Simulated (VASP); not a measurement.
# WSe2 in VASP: a series of runs, part 2 of 2

VASP 6.6.1. The steps go on from the part before.

## Step 3: Single point, PBE+D3(BJ)

This run uses another cell than the first one.

INCAR reads:

```
SYSTEM = WSe2
PREC = Accurate ; ENCUT = 400
EDIFF = 1E-6 ; ISMEAR = 0
SIGMA = 0.02 ; LREAL = .False.
LASPH = .True. ; NELM = 120
ALGO = Normal ; ISIF = 2
LWAVE = .False. ; LCHARG = .True.
LDIPOL = .True. ; IDIPOL = 3
DIPOL = 0.5 0.5 0.500 ; GGA = PE
IVDW = 12 ; LELF = .True.
LVHAR = .True. ; LVACPOTAV = .True.
NBANDS = 20 ; GGA_COMPAT = .False.
NELMDL = -8
```

KPOINTS reads:

```
Automatic mesh
0
Gamma
  9 9 1
  0 0 0
```

POSCAR reads:

```
WSe2
1.0
    3.3300000000      0.0000000000      0.0000000000
   -1.6650000000      2.8838645946      0.0000000000
    0.0000000000      0.0000000000     32.0000000000
W Se
1 2
Direct
    0.0000000000      0.0000000000      0.5000000000
    0.3333333333      0.6666666667      0.5508125000
    0.3333333333      0.6666666667      0.4491875000
```

Potentials or basis: VASP PAW PBE potentials, release 64 (W_sv, Se).

Started as:

```
$ cat potpaw_PBE.64/W_sv/POTCAR potpaw_PBE.64/Se/POTCAR > POTCAR
$ mpirun -np 1 vasp_std > vasp.out
```

Run time: 1.7 min. Hardware: 1 thread of Intel Xeon (Emerald Rapids), shared host; peak memory 0.35 GiB.

The run converged. Its results:

- Free energy: -22.5726 eV
- Largest force: 0.822 eV/Å
- Band gap on the k mesh: 1.41 eV
- Dispersion energy per atom: -0.332 eV

Forces on the atoms (eV/Å):
```
W    0.000  0.000  0.000
Se   0.000  0.000  0.822
Se   0.000  0.000 -0.822
```

Levels at points of the mesh, in eV from the valence-band top:
```csv
k point,band 9,band 10,band 11,band 12,band 13,band 14,band 15,band 16,band 17,band 18
"(0.00, 0.00, 0.00)",-2.57,-1.93,-1.40,-1.40,-0.10,2.95,2.95,3.23,3.23,4.32
```

Caveat: spin-orbit coupling is left out, which moves the levels of the heavy elements.

## Step 4: Single point, PBE+D3(BJ)

This run uses another cell than the first one.

INCAR reads:

```
  ALGO = Normal
  DIPOL = 0.5 0.5 0.500
  EDIFF = 1E-6
  ENCUT = 400
  GGA = PE
  GGA_COMPAT = False
  IDIPOL = 3
  ISIF = 2
  ISMEAR = 0
  IVDW = 12
  LASPH = True
  LCHARG = True
  LDIPOL = True
  LELF = True
  LREAL = False
  LVACPOTAV = True
  LVHAR = True
  LWAVE = False
  NBANDS = 20
  NELM = 120
  NELMDL = -8
  PREC = Accurate
  SIGMA = 0.02
```

KPOINTS reads:

```
k-points
0
Gamma
  9 9 1
```

POSCAR reads:

```
WSe2
1.0
    3.1980000000      0.0000000000      0.0000000000
   -1.5990000000      2.7695492413      0.0000000000
    0.0000000000      0.0000000000     32.0000000000
W Se
1 2
Direct
    0.0000000000      0.0000000000      0.5000000000
    0.3333333333      0.6666666667      0.5508125000
    0.3333333333      0.6666666667      0.4491875000
```

Potentials or basis: VASP PAW PBE potentials, release 64 (W_sv, Se).

Started as:

```
$ cat potpaw_PBE.64/W_sv/POTCAR potpaw_PBE.64/Se/POTCAR > POTCAR
$ mpirun -np 1 vasp_std > vasp.out
```

OUTCAR:

```text
EDIFF = 1E-6
   ENCUT = 400
   GGA = PE
   ISIF = 2
   ISMEAR = 0
   IVDW = 12
   LASPH = True
   LREAL = False
   NELM = 120
   NELMDL = -8
   PREC = Accurate
 IVDW          = 12

 ion  position               nearest neighbor table
   1  0.000  0.000  0.500-   2 2.46   3 2.46   2 2.46   3 2.46   2 2.46   3 2.46
   2  0.333  0.667  0.551-   1 2.46   1 2.46   1 2.46
   3  0.333  0.667  0.449-   1 2.46   1 2.46   1 2.46

  LATTYP: Found a hexagonal cell.
 ALAT       =     3.1980000000
 C/A-ratio  =    10.0062539087

  Lattice vectors:

 A1 = (   3.1980000000,   0.0000000000,   0.0000000000)
 A2 = (  -1.5990000000,   2.7695492413,   0.0000000000)
 A3 = (   0.0000000000,   0.0000000000,  32.0000000000)

Analysis of symmetry for initial positions (statically):
=====================================================================
 Subroutine PRICEL returns:
 Original cell was already a primitive cell.

 Routine SETGRP: Setting up the symmetry group for a
 hexagonal supercell.

 Subroutine GETGRP returns: Found 12 space group operations
 (whereof 12 operations were pure point group operations)
 out of a pool of 24 trial point group operations.

[... 157 lines left out ...]

 val. band max:       -2.7571996468   @ k =   0.3333   0.3333   0.0000
 cond. band min:      -0.9183317193   @ k =   0.3333   0.3333   0.0000
 fundamental gap:      1.8388679275
 Fermi energy:        -2.6060354775

 k-point     1 :       0.0000    0.0000    0.0000
  band No.  band energies     occupation
      1     -76.5493      2.00000
      2     -40.9036      2.00000
      3     -40.6964      2.00000
      4     -40.6964      2.00000
      5     -18.0951      2.00000
      6     -16.5647      2.00000
[... 265 lines left out ...]
     19       4.0754      0.00000
     20       6.1459      0.00000

------------------------ aborting loop because EDIFF is reached ----------------------------------------

 Edisp (eV)   -1.08380

 E8    (eV) :    -0.5152

  FORCE on cell =-STRESS in cart. coord.  units (eV):
  Direction    XX          YY          ZZ          XY          YZ          ZX
  --------------------------------------------------------------------------------------
  -------------------------------------------------------------------------------------
  Total       4.97866     4.97866     6.19377     0.00000     0.00000     0.00000
  in kB      28.14396    28.14396    35.01291     0.00000     0.00000     0.00000
  external pressure =       30.43 kB  Pullay stress =        0.00 kB

 VOLUME and BASIS-vectors are now :
 -----------------------------------------------------------------------------
  energy-cutoff  :      400.00
  volume of cell :      283.42
      direct lattice vectors                 reciprocal lattice vectors
     3.198000000  0.000000000  0.000000000     0.312695435  0.180534793  0.000000000
    -1.599000000  2.769549241  0.000000000     0.000000000  0.361069587  0.000000000
     0.000000000  0.000000000 32.000000000     0.000000000  0.000000000  0.031250000

 POSITION                                       TOTAL-FORCE (eV/Angst)
 -----------------------------------------------------------------------------------
      0.00000      0.00000     16.00000         0.000000      0.000000      0.000000
     -0.00000      1.84637     17.62600         0.000000      0.000000      1.913317
     -0.00000      1.84637     14.37400        -0.000000      0.000000     -1.913317
 -----------------------------------------------------------------------------------
    total drift:                                0.000000     -0.000000     -0.000000

  FREE ENERGIE OF THE ION-ELECTRON SYSTEM (eV)
  ---------------------------------------------------
  free  energy   TOTEN  =       -22.3797057550 eV

  energy  without entropy=      -22.3797057550  energy(sigma->0) =      -22.37970575

 vacuum level on the upper side and lower side of the slab         2.361         2.361
```

Run time: 2.1 min. Hardware: 1 thread of Intel Xeon (Emerald Rapids), shared host; peak memory 0.35 GiB.

Results:

| Property | Result |
| --- | --- |
| Free energy | -22.3797 eV |
| Largest force | 1.913 eV/Å |
| Band gap on the k mesh | 1.84 eV |
| Dispersion energy per atom | -0.361 eV |

Forces on the atoms (eV/Å):
```
W    0.000  0.000  0.000
Se   0.000  0.000  1.913
Se   0.000  0.000 -1.913
```

Levels at points of the mesh, in eV from the valence-band top:
```
           k point  band 9  band 10  band 11  band 12  band 13  band 14  band 15  band 16  band 17  band 18
(0.00, 0.00, 0.00)   -2.55    -2.30    -1.23    -1.23    -0.42     3.36     3.36     3.66     3.66     4.51
```

Caveat: spin-orbit coupling is left out, which moves the levels of the heavy elements.

## Step 5: Single point, PBE+D3(BJ)

This run uses another cell than the first one.

INCAR reads:

```
  PREC = Accurate
  ENCUT = 400
  EDIFF = 1E-6
  ISMEAR = 0
  SIGMA = 0.02
  LREAL = False
  LASPH = True
  NELM = 120
  ALGO = Normal
  ISIF = 2
  LWAVE = False
  LCHARG = True
  LDIPOL = True
  IDIPOL = 3
  DIPOL = 0.5 0.5 0.500
  GGA = PE
  IVDW = 12
  LELF = True
  LVHAR = True
  LVACPOTAV = True
  NBANDS = 20
  GGA_COMPAT = False
  NELMDL = -8
```

KPOINTS reads:

```
regular mesh
0
Gamma
  9 9 1
```

POSCAR reads:

```
WSe2
1.0
    3.1980000000      0.0000000000      0.0000000000
   -1.5990000000      2.7695492413      0.0000000000
    0.0000000000      0.0000000000     32.0000000000
W Se
1 2
Direct
    0.0000000000      0.0000000000      0.5000000000
    0.3333333333      0.6666666667      0.5535468750
    0.3333333333      0.6666666667      0.4464531250
```

Started as:

```
$ cat potpaw_PBE.64/W_sv/POTCAR potpaw_PBE.64/Se/POTCAR > POTCAR
$ mpirun -np 1 vasp_std > vasp.out
```

Run time: 78 s. Hardware: 1 thread of Intel Xeon (Emerald Rapids), shared host; peak memory 0.35 GiB.

Results (log left out):

```yaml
Free_energy: -22.5534 eV
Largest_force: 0.141 eV/Å
Band_gap_on_the_k_mesh: 1.61 eV (least direct gap 2.05 eV)
Dispersion_energy_per_atom: -0.354 eV
```

Forces in eV/Å, atoms in the order of the input:
```
W    0.000  0.000  0.000
Se   0.000  0.000  0.141
Se   0.000  0.000 -0.141
```

Levels at points of the mesh, in eV from the valence-band top:
```
           k point  band 9  band 10  band 11  band 12  band 13  band 14  band 15  band 16  band 17  band 18
(0.00, 0.00, 0.00)   -2.12    -2.12    -0.91    -0.91    -0.75     3.26     3.26     3.36     3.36     4.31
```

Caveat: spin-orbit coupling is left out, which moves the levels of the heavy elements.

## Step 6: The runs side by side

| cell | gap on the mesh (eV) | largest force (eV/Å) |
| --- | --- | --- |
| a = 3.286, b = 3.286, c = 32.000 Å, angles 90.0, 90.0, 120.0°, 3 atoms, atomic positions A | 1.53 | 0.89 |
| a = 3.330, b = 3.330, c = 32.000 Å, angles 90.0, 90.0, 120.0°, 3 atoms, atomic positions B | 1.41 | 0.82 |
| a = 3.198, b = 3.198, c = 32.000 Å, angles 90.0, 90.0, 120.0°, 3 atoms, atomic positions B | 1.84 | 1.91 |
| a = 3.198, b = 3.198, c = 32.000 Å, angles 90.0, 90.0, 120.0°, 3 atoms, atomic positions C | 1.61 | 0.14 |

Alike in all rows: task single point; level PBE+D3(BJ); potentials or basis VASP PAW PBE potentials, release 64 (W_sv, Se); no spin polarisation; k mesh 9 × 9 × 1; cutoff (eV) 400; smearing gaussian 0.02 eV.

Caveats: spin-orbit coupling is left out, which moves the levels of the heavy elements.

Absolute energies hang on the potentials; compare differences alone.
